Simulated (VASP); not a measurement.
# Li16Nb16O49 (a cell with a defect) in VASP: a series of runs

The runs below take Li16Nb16O49 (a cell with a defect) through single point, with PBE.

Everything below comes from runs of VASP 6.6.1. Logs are shortened: lines on timing, memory, paths and dates and some standing lists are left out, and cuts for length are marked.

## (1) The cell of the first run

The cell holds a defect, 81 atoms: a = 11.101 Å, b = 11.101 Å, c = 11.101 Å, α = 55.75°, β = 55.75°, γ = 55.75°.

## (2) Single point, PBE

Contents of INCAR:

```
SYSTEM = Li16Nb16O49
PREC     = Accurate       ! precision mode
ENCUT    = 520            ! plane-wave cutoff, eV
EDIFF    = 1E-6           ! SCF threshold, eV
ISMEAR   = 0              ! smearing method
SIGMA    = 0.01           ! smearing width, eV
LREAL    = Auto         
LASPH    = .TRUE.         ! aspherical terms in the spheres
NELM     = 80             ! most SCF steps
ALGO     = Normal         ! electronic algorithm
ISIF     = 2              ! what is computed and relaxed
LWAVE    = .FALSE.        ! write WAVECAR
LCHARG   = .TRUE.         ! write CHGCAR
GGA      = PE             ! functional
LELF     = .TRUE.         ! ELF
LVHAR    = .TRUE.       
NBANDS   = 321            ! bands
```

Contents of KPOINTS:

```
Automatic mesh
0
G
  1 1 1
  0 0 0
```

Contents of POSCAR:

```
Li16Nb16O49
1.0
    5.1899002700      2.9963903200      9.3444465000
   -5.1899002700      2.9963903200      9.3444465000
    0.0000000000     -5.9927806400      9.3444465000
Li Nb O
16 16 49
Direct
    0.3583520501      0.3557816038      0.3654972404
    0.1093043949      0.1025389901      0.1138419670
    0.3645323145      0.3640860115      0.8604157187
    0.1103987202      0.1077848383      0.6068930459
    0.3563824091      0.8613393903      0.3575123623
    0.1104339377      0.6078608559      0.1067865985
    0.3598500828      0.8599992820      0.8583912262
    0.0926042099      0.6229823576      0.6120262611
    0.8714498237      0.3497520654      0.3562341809
    0.6077889964      0.1173325250      0.1051882603
    0.8564535336      0.3598310938      0.8593159872
    0.6076631235      0.1144097757      0.6055005472
    0.8584689876      0.8625991241      0.3615390445
    0.6103273411      0.6120982951      0.1026622423
    0.8593500582      0.8556493808      0.8585340560
    0.6162857310      0.6175840987      0.6103228151
    0.5377599721      0.5114569919      0.4697682738
    0.2493723782      0.2491380047      0.2497246301
    0.4982892072      0.4997418894      1.0000649890
    0.2468863802      0.2595031756      0.7487162132
    0.4942089373      1.0016963514      0.5004485112
    0.2502743448      0.7484203173      0.2497953167
    0.4975736663      1.0022710378      0.9984819378
    0.2497214703      0.7454232873      0.7489900709
    0.9998896053      0.5000063450      0.4970233188
    0.7483266104      0.2499868759      0.2486552454
    0.9971655115      0.4950343874      1.0039369836
    0.7489379079      0.2503069288      0.7473969717
    0.9996402769      0.9984442362      0.4988233360
    0.7551923874      0.7712285214      0.2362995027
    1.0122750408      1.0038077828      0.9888957483
    0.7474596306      0.7487617677      0.7513814386
    0.1412904802      0.3205019659      0.4437384277
    0.3208058974      0.4447296735      0.1395001975
    0.4460330177      0.1393004579      0.3180515286
    0.1958814042      0.0701117525      0.3899265317
    0.3901990698      0.1974631878      0.0691039448
    0.0693724035      0.3895345309      0.1974236064
    0.1222845844      0.3091930124      0.9660266235
    0.2544371267      0.4627850640      0.7076562546
    0.4426288433      0.1437237810      0.8212874068
    0.1929536142      0.0700504658      0.8933232931
    0.3841864261      0.1754586320      0.5811940540
    0.0698384665      0.3845302923      0.6947825215
    0.1436903168      0.8191714423      0.4441303211
    0.3213319548      0.9457208288      0.1400846761
    0.4558502578      0.6459438871      0.3107179021
    0.1959054463      0.5708915329      0.3892255991
    0.3910542500      0.6947241295      0.0700108040
    0.0723488346      0.8887647513      0.1964807780
    0.1421103983      0.8212362427      0.9429905517
    0.3213131275      0.9372768489      0.6369673276
    0.4458415679      0.6377117291      0.8204633511
    0.1916248999      0.5703118542      0.8995610466
    0.3903081918      0.6852698422      0.5721458713
    0.0711140764      0.8851703767      0.6959044937
    0.6591948019      0.3202307645      0.4361205855
    0.8141950495      0.4504429290      0.1421127808
    0.9490987379      0.1365273199      0.3191265045
    0.6924963535      0.0729354804      0.3927970528
    0.8867908688      0.1962399720      0.0706069989
    0.5677948697      0.3885709236      0.1980414373
    0.6406755380      0.3221339934      0.9420867948
    0.8205649800      0.4453486440      0.6378394231
    0.9467247884      0.1390627106      0.8190631694
    0.6958913619      0.0715834457      0.8896811626
    0.8933055023      0.1919902261      0.5708270709
    0.5715726388      0.3868127863      0.6907031511
    0.6438978739      0.8197412079      0.4454685626
    0.8233863450      0.9471391636      0.1401723386
    0.9500312642      0.6412663843      0.3180905029
    0.7085203237      0.5710995708      0.3855666605
    0.8883094688      0.6981382066      0.0721230898
    0.5704424965      0.8935738984      0.1945057366
    0.6386577274      0.8240071928      0.9431836822
    0.8211058059      0.9443544908      0.6380607795
    0.9406568039      0.6402923457      0.8265168020
    0.6950405757      0.5687205859      0.8925442645
    0.8924645132      0.6923971378      0.5732418613
    0.5707107668      0.8830398347      0.6972685320
    0.3699966168      0.4117244177      0.5762341209
```

Potentials or basis: VASP PAW PBE potentials, release 64 (Li_sv, Nb_sv, O).

The run is started by

```
> cat potpaw_PBE.64/Li_sv/POTCAR potpaw_PBE.64/Nb_sv/POTCAR potpaw_PBE.64/O/POTCAR > POTCAR
> mpirun -np 1 vasp_gam > vasp.out
```

OUTCAR:

```text
SYSTEM = Li16Nb16O49
   PREC = Accurate
   ENCUT = 520
   EDIFF = 1E-6
   ISMEAR = 0
   LREAL = Auto
   LASPH = .TRUE.
   NELM = 80
   ISIF = 2
   GGA = PE

 ion  position               nearest neighbor table
   1  0.358  0.356  0.365-  62 2.08  48 2.09  43 2.13  33 2.24  35 2.28
   2  0.109  0.103  0.114-  39 1.96  59 2.04  46 2.06  50 2.21  42 2.25
   3  0.365  0.364  0.860-  68 2.03  37 2.05  40 2.07  54 2.09
   4  0.110  0.108  0.607-  52 2.09  65 2.09  33 2.09  67 2.23  36 2.23
   5  0.356  0.861  0.358-  36 2.06  74 2.11  55 2.14  45 2.21  46 2.23  47 2.23
   6  0.110  0.608  0.107-  34 2.08  71 2.08  51 2.10  54 2.14  38 2.25  73 2.25
   7  0.360  0.860  0.858-  80 2.05  49 2.09  42 2.09  51 2.25
   8  0.093  0.623  0.612-  40 1.99  45 2.04  77 2.04  79 2.12
   9  0.871  0.350  0.356-  38 2.00  67 2.07  57 2.15  72 2.16  59 2.22  58 2.28
  10  0.608  0.117  0.105-  63 2.03  35 2.06  70 2.14  37 2.25  66 2.26
  11  0.856  0.360  0.859-  78 2.07  61 2.08  44 2.08  63 2.23  64 2.27  65 2.27
  12  0.608  0.114  0.606-  41 2.11  76 2.11  57 2.12  60 2.22
  13  0.858  0.863  0.362-  60 2.08  50 2.09  79 2.11  69 2.25  70 2.27
  14  0.610  0.612  0.103-  58 2.05  47 2.05  75 2.07  78 2.20  49 2.24
  15  0.859  0.856  0.859-  56 2.08  73 2.08  66 2.12  77 2.20  75 2.24  76 2.26
  16  0.616  0.618  0.610-  69 2.00  64 2.03  53 2.05
  17  0.538  0.511  0.470-  47 1.87  57 1.89  72 1.90  81 2.11  55 2.12  68 2.17
  18  0.249  0.249  0.250-  36 1.88  38 1.88  37 1.88  33 2.16  35 2.16  34 2.17
  19  0.498  0.500  0.000-  34 1.87  53 1.88  63 1.89  49 2.16  78 2.17  62 2.18
  20  0.247  0.260  0.749-  44 1.86  43 1.95  42 1.97  40 2.08  81 2.10  41 2.16  39 2.22
  21  0.494  0.002  0.500-  35 1.88  52 1.88  69 1.92  43 2.02  80 2.20  60 2.20
  22  0.250  0.748  0.250-  50 1.87  48 1.87  49 1.89  45 2.16  46 2.18  47 2.22
  23  0.498  0.002  0.998-  41 1.87  46 1.87  75 1.88  37 2.16  66 2.18  74 2.18
  24  0.250  0.745  0.749-  56 1.87  54 1.88  55 1.89  52 2.13  53 2.18  51 2.19
  25  1.000  0.500  0.497-  71 1.86  33 1.88  64 1.89  44 2.17  48 2.17  79 2.17
  26  0.748  0.250  0.249-  61 1.87  60 1.88  62 1.88  57 2.13  58 2.19  59 2.20
  27  0.997  0.495  0.004-  39 1.86  58 1.87  77 1.88  38 2.16  54 2.20  73 2.22
  28  0.749  0.250  0.747-  66 1.88  68 1.88  67 1.89  64 2.16  63 2.17  65 2.19
  29  1.000  0.998  0.499-  59 1.87  76 1.88  45 1.89  67 2.16  56 2.18  36 2.18
  30  0.755  0.771  0.236-  73 1.86  74 1.87  70 1.98  72 2.03  69 2.15  71 2.19
  31  0.012  0.004  0.989-  65 1.86  51 1.87  70 1.99  42 2.02  61 2.18  50 2.20
  32  0.747  0.749  0.751-  80 1.86  78 1.88  79 1.89  75 2.16  77 2.17  76 2.18
  33  0.141  0.321  0.444-  25 1.88   4 2.09  18 2.16   1 2.24
  34  0.321  0.445  0.140-  19 1.87   6 2.08  18 2.17
  35  0.446  0.139  0.318-  21 1.88  10 2.06  18 2.16   1 2.28
  36  0.196  0.070  0.390-  18 1.88   5 2.06  29 2.18   4 2.23
  37  0.390  0.197  0.069-  18 1.88   3 2.05  23 2.16  10 2.25
[... 30 lines left out ...]
  68  0.572  0.387  0.691-  28 1.88   3 2.03  17 2.17
  69  0.644  0.820  0.445-  21 1.92  16 2.00  30 2.15  13 2.25
  70  0.823  0.947  0.140-  30 1.98  31 1.99  10 2.14  13 2.27
  71  0.950  0.641  0.318-  25 1.86   6 2.08  30 2.19
  72  0.709  0.571  0.386-  17 1.90  30 2.03   9 2.16
  73  0.888  0.698  0.072-  30 1.86  15 2.08  27 2.22   6 2.25
  74  0.570  0.894  0.195-  30 1.87   5 2.11  23 2.18
  75  0.639  0.824  0.943-  23 1.88  14 2.07  32 2.16  15 2.24
  76  0.821  0.944  0.638-  29 1.88  12 2.11  32 2.18  15 2.26
  77  0.941  0.640  0.827-  27 1.88   8 2.04  32 2.17  15 2.20
  78  0.695  0.569  0.893-  32 1.88  11 2.07  19 2.17  14 2.20
  79  0.892  0.692  0.573-  32 1.89  13 2.11   8 2.12  25 2.17
  80  0.571  0.883  0.697-  32 1.86   7 2.05  21 2.20
  81  0.370  0.412  0.576-  40 1.45  20 2.10  17 2.11

  LATTYP: Found a trigonal (rhomboedric) cell.
 ALAT       =    11.1009954578
 COS(alpha) =     0.5628563531

  Lattice vectors:

 A1 = (   5.1899002700,   2.9963903200,   9.3444465000)
[... 26 lines left out ...]
   PSTRESS=    0.0 pullay stress
   NELECT =     550.0000    total number of electrons
   NUPDOWN=      -1.0000    fix difference up-down
   EMIN   =  10.00;   EMAX   =-10.00  energy-range for DOS
   EFERMI =   0.00;   METHOD = LEGACY
   ISMEAR =     0;   SIGMA  =   0.01  broadening in eV -4-tet -1-fermi 0-gaus
   EFERMI_NEDOS =   21; number of points for ismear=-14 and -15
   IALGO  =     38    algorithm
   IMIX   =      4    mixing-type and parameters
     AMIX     =   0.40;   BMIX     =  1.00
     AMIX_MAG =   1.60;   BMIX_MAG =  1.00
  volume/ion in A,a.u.               =      10.76        72.64
  Fermi-wavevector in a.u.,A,eV,Ry     =   1.404025  2.653223 26.820995  1.971288
  Thomas-Fermi vector in A             =   2.526628
   LORBIT       =      0    0 simple, 1 ext, 2 COOP (PROOUT), +10 PAW based schemes
   GGA     = PE    functional components
   LHFCALC =     F    Hartree Fock is set to
   AEXX    =    0.0000 exact exchange contribution
   IVDW    =     0    specifies the selected vdW correction
   LEPSILON=     F    determine dielectric tensor
   LRPA    =     F    only Hartree local field effects (RPA)
 non-spin polarized calculation
 Gauss-broadening in eV      SIGMA  =   0.01
  energy-cutoff  :      520.00
  volume of cell :      871.89
 maximum number of plane-waves:     11751
 NGX is ok and might be reduce to    84
   NGX = 41   NGY = 41   NGZ = 41

 number of electron     550.0000017 magnetization

 Free energy of the ion-electron system (eV)
  ---------------------------------------------------
  ext. energy  EPLUGINS =         0.00000000
  ---------------------------------------------------
  free energy    TOTEN  =      -642.98887408 eV

  energy without entropy =     -642.98887408  energy(sigma->0) =     -642.98887408

 E-fermi :   4.2139     XC(G=0): -10.7198

 val. band max:        4.1662653440   @ k =   0.0000   0.0000   0.0000
 cond. band min:       6.8187266751   @ k =   0.0000   0.0000   0.0000
 fundamental gap:      2.6524613311
 Fermi energy:         4.2139343232

 k-point     1 :       0.0000    0.0000    0.0000
  band No.  band energies     occupation
      1     -50.9714      2.00000
      2     -50.8909      2.00000
      3     -50.8823      2.00000
      4     -50.8716      2.00000
      5     -50.8604      2.00000
      6     -50.8383      2.00000
[... 279 lines left out ...]
    286       7.3935      0.00000
    287       7.4274      0.00000
 [bands above 287 left out]

------------------------ aborting loop because EDIFF is reached ----------------------------------------

  FORCE on cell =-STRESS in cart. coord.  units (eV):
  Direction    XX          YY          ZZ          XY          YZ          ZX
  --------------------------------------------------------------------------------------
  -------------------------------------------------------------------------------------
  Total        4.9155438      8.2035594      4.0353435      1.7481385      0.5583754      1.1927866
  in kB        9.0327487     15.0747694      7.4153023      3.2123599      1.0260645      2.1918513
  external PRESSURE =      10.5076068 kB  Pullay stress =       0.0000000 kB

 VOLUME and BASIS-vectors are now :
 -----------------------------------------------------------------------------
  energy-cutoff  :      520.00
  volume of cell :      871.89
      direct lattice vectors                 reciprocal lattice vectors
     5.189900270  2.996390320  9.344446500     0.096340965  0.055622482  0.035671811
    -5.189900270  2.996390320  9.344446500    -0.096340965  0.055622482  0.035671811
     0.000000000 -5.992780640  9.344446500     0.000000000 -0.111244964  0.035671811

 POSITION                                       TOTAL-FORCE (eV/Angst)
 -----------------------------------------------------------------------------------
      0.01334     -0.05052     10.08855        -0.001848     -0.002662      0.001109
      0.03511     -0.04746      3.04335        -0.000216     -0.001645     -0.006229
      0.00232     -2.97306     14.84864        -0.001840      0.000672     -0.003254
      0.01357     -2.98321      7.70988        -0.002711     -0.002804     -0.004424
     -2.62068      1.50628     14.71969         0.001380      0.001656     -0.002039
     -2.58160      1.51234      7.70993        -0.003840     -0.001561      0.000276
[... 73 lines left out ...]
     -1.62096      0.17743     20.10008        -0.002687      0.009797     -0.013400
     -0.21656     -1.11090     12.68934         0.167775      0.199642     -0.097741
 -----------------------------------------------------------------------------------
    total drift:                                0.008271      0.002750      0.001509

  FREE ENERGIE OF THE ION-ELECTRON SYSTEM (eV)
  ---------------------------------------------------
  free  energy   TOTEN  =      -642.9888740808 eV

  energy  without entropy=     -642.9888740808  energy(sigma->0) =     -642.98887408
```

It took 36 min on 1 thread of Intel Xeon 8259CL, shared host; peak memory 1.1 GiB.

Results:

```
Free energy            : -642.9889 eV
Largest force          : 0.287 eV/Å
Band gap on the k mesh : 2.65 eV
```

Forces in eV/Å, atoms in the order of the input:
```
Li  -0.002 -0.003  0.001
Li   0.000 -0.002 -0.006
Li  -0.002  0.001 -0.003
Li  -0.003 -0.003 -0.004
Li   0.001  0.002 -0.002
Li  -0.004 -0.002  0.000
Li   0.002 -0.001 -0.003
Li  -0.003  0.002  0.001
Li  -0.004 -0.004  0.000
Li   0.001 -0.004 -0.005
Li   0.000  0.002 -0.005
Li  -0.002  0.001 -0.003
Li   0.001 -0.002 -0.003
Li  -0.001  0.002 -0.005
Li  -0.004  0.001 -0.003
Li  -0.001 -0.002 -0.005
Nb   0.000 -0.033  0.009
Nb  -0.002  0.005  0.039
Nb   0.006  0.001  0.033
Nb   0.034 -0.023 -0.005
Nb  -0.011 -0.005  0.035
Nb   0.000  0.004  0.036
Nb   0.001 -0.004  0.034
Nb   0.000  0.008  0.033
Nb  -0.002 -0.010  0.039
Nb  -0.006  0.001  0.035
Nb  -0.020  0.010  0.044
Nb   0.005  0.004  0.039
Nb   0.004 -0.004  0.035
Nb   0.000 -0.028  0.031
Nb  -0.009 -0.015  0.033
Nb   0.004  0.001  0.038
O    0.002  0.008 -0.010
O    0.007 -0.007 -0.016
O   -0.009 -0.008 -0.013
O   -0.009 -0.005 -0.012
O    0.013 -0.008 -0.011
O    0.003  0.013 -0.010
O    0.011  0.019 -0.011
O   -0.174 -0.191  0.125
O   -0.009 -0.002 -0.009
O   -0.014  0.005  0.000
O    0.009 -0.007 -0.010
O   -0.003  0.012 -0.012
O   -0.002  0.009 -0.010
O    0.009  0.000 -0.008
O   -0.011  0.004 -0.014
O   -0.007 -0.004 -0.013
O    0.008 -0.005 -0.008
O    0.001  0.011 -0.008
O    0.004  0.007 -0.012
O    0.012 -0.002 -0.009
O   -0.007 -0.004 -0.011
O   -0.003 -0.006 -0.017
O    0.006 -0.008 -0.006
O   -0.002  0.009 -0.013
O    0.004  0.012 -0.012
O    0.008 -0.011 -0.011
O   -0.008 -0.003 -0.012
O   -0.005 -0.002 -0.010
O    0.011 -0.003 -0.011
O    0.005  0.008 -0.011
O   -0.009  0.010 -0.007
O    0.011 -0.001 -0.009
O   -0.011 -0.002 -0.013
O   -0.006 -0.009 -0.010
O    0.006 -0.002 -0.011
O   -0.002  0.014 -0.011
O    0.003  0.016 -0.007
O    0.014  0.005 -0.008
O   -0.012  0.003 -0.015
O   -0.012  0.018 -0.004
O    0.014  0.000 -0.015
O    0.000  0.010 -0.010
O    0.002  0.010 -0.012
O    0.006 -0.005 -0.012
O    0.001 -0.012 -0.006
O   -0.008 -0.003 -0.008
O    0.005 -0.006 -0.012
O   -0.003  0.010 -0.013
O    0.168  0.200 -0.098
```

Caveat: the k points lie up to 0.73 Å⁻¹ apart; the cutoff is under 1.25 times the usual one of these potentials, so pressure, stress and relaxed cells hold a basis-set (Pulay) error.

## (3) Single point, PBE

Contents of INCAR:

```
SYSTEM = Li16Nb16O49
PREC = Accurate
ENCUT = 520
EDIFF = 1E-6
ISMEAR = -1
SIGMA = 0.01
LREAL = Auto
LASPH = .TRUE.
NELM = 100
ALGO = Normal
ISIF = 2
LWAVE = .FALSE.
LCHARG = .FALSE.
GGA = PE
NBANDS = 321
```

KPOINTS is that of step 2.

Edit POSCAR of step 2 so:

```diff
@@ -2,5 +2,5 @@
 1.0
-    5.1899002700      2.9963903200      9.3444465000
-   -5.1899002700      2.9963903200      9.3444465000
-    0.0000000000     -5.9927806400      9.3444465000
+    5.1899002704      2.9963903182      9.3444464955
+   -5.1899002704      2.9963903182      9.3444464955
+    0.0000000000     -5.9927806363      9.3444464955
 Li Nb O
```

Potentials or basis: VASP PAW PBE potentials, release 64 (Li_sv, Nb_sv, O).

The run is started by

```
> cat potpaw_PBE.64/Li_sv/POTCAR potpaw_PBE.64/Nb_sv/POTCAR potpaw_PBE.64/O/POTCAR > POTCAR
> mpirun -np 1 vasp_gam > vasp.out
```

It took 35 min on 1 thread of Intel Xeon 8259CL, shared host; peak memory 1.1 GiB.

It converged, with:

```yaml
Free_energy: -642.9889 eV
Largest_force: 0.287 eV/Å
Band_gap_on_the_k_mesh: 2.65 eV
```

Forces in eV/Å, atoms in the order of the input:
```
Li  -0.002 -0.003  0.001
Li   0.000 -0.002 -0.006
Li  -0.002  0.001 -0.003
Li  -0.003 -0.003 -0.004
Li   0.001  0.002 -0.002
Li  -0.004 -0.002  0.000
Li   0.002 -0.001 -0.003
Li  -0.003  0.002  0.001
Li  -0.004 -0.004  0.000
Li   0.001 -0.004 -0.005
Li   0.000  0.002 -0.005
Li  -0.002  0.001 -0.003
Li   0.001 -0.002 -0.003
Li  -0.001  0.002 -0.005
Li  -0.004  0.001 -0.003
Li  -0.001 -0.002 -0.005
Nb   0.000 -0.033  0.009
Nb  -0.002  0.005  0.039
Nb   0.006  0.001  0.033
Nb   0.034 -0.023 -0.005
Nb  -0.011 -0.005  0.035
Nb   0.000  0.004  0.036
Nb   0.001 -0.004  0.034
Nb   0.000  0.008  0.033
Nb  -0.002 -0.010  0.039
Nb  -0.006  0.001  0.035
Nb  -0.020  0.010  0.044
Nb   0.005  0.004  0.039
Nb   0.004 -0.004  0.035
Nb   0.000 -0.028  0.031
Nb  -0.009 -0.015  0.033
Nb   0.004  0.001  0.038
O    0.002  0.008 -0.010
O    0.007 -0.007 -0.016
O   -0.009 -0.008 -0.013
O   -0.009 -0.005 -0.012
O    0.013 -0.008 -0.011
O    0.003  0.013 -0.010
O    0.011  0.019 -0.011
O   -0.174 -0.191  0.125
O   -0.009 -0.002 -0.009
O   -0.014  0.005  0.000
O    0.009 -0.007 -0.010
O   -0.003  0.012 -0.012
O   -0.002  0.009 -0.010
O    0.009  0.000 -0.008
O   -0.011  0.004 -0.014
O   -0.007 -0.004 -0.013
O    0.008 -0.005 -0.008
O    0.001  0.011 -0.008
O    0.004  0.007 -0.012
O    0.012 -0.002 -0.009
O   -0.007 -0.004 -0.011
O   -0.003 -0.006 -0.017
O    0.006 -0.008 -0.006
O   -0.002  0.009 -0.013
O    0.004  0.012 -0.012
O    0.008 -0.011 -0.011
O   -0.008 -0.003 -0.012
O   -0.005 -0.002 -0.010
O    0.011 -0.003 -0.011
O    0.005  0.008 -0.011
O   -0.009  0.010 -0.007
O    0.011 -0.001 -0.009
O   -0.011 -0.002 -0.013
O   -0.006 -0.009 -0.010
O    0.006 -0.002 -0.011
O   -0.002  0.014 -0.011
O    0.003  0.016 -0.007
O    0.014  0.005 -0.007
O   -0.012  0.003 -0.015
O   -0.012  0.018 -0.004
O    0.014  0.000 -0.015
O    0.000  0.010 -0.010
O    0.002  0.010 -0.012
O    0.006 -0.005 -0.012
O    0.001 -0.012 -0.006
O   -0.008 -0.003 -0.008
O    0.005 -0.006 -0.012
O   -0.003  0.010 -0.013
O    0.168  0.200 -0.098
```

Levels at points of the mesh, in eV from the valence-band top:
| k point | band 272 | band 273 | band 274 | band 275 | band 276 | band 277 | band 278 | band 279 |
| --- | --- | --- | --- | --- | --- | --- | --- | --- |
| (0.00, 0.00, 0.00) | -0.80 | -0.78 | -0.48 | 0.00 | 2.65 | 2.76 | 2.90 | 2.93 |

Caveat: the k points lie up to 0.73 Å⁻¹ apart; the cutoff is under 1.25 times the usual one of these potentials, so pressure, stress and relaxed cells hold a basis-set (Pulay) error.
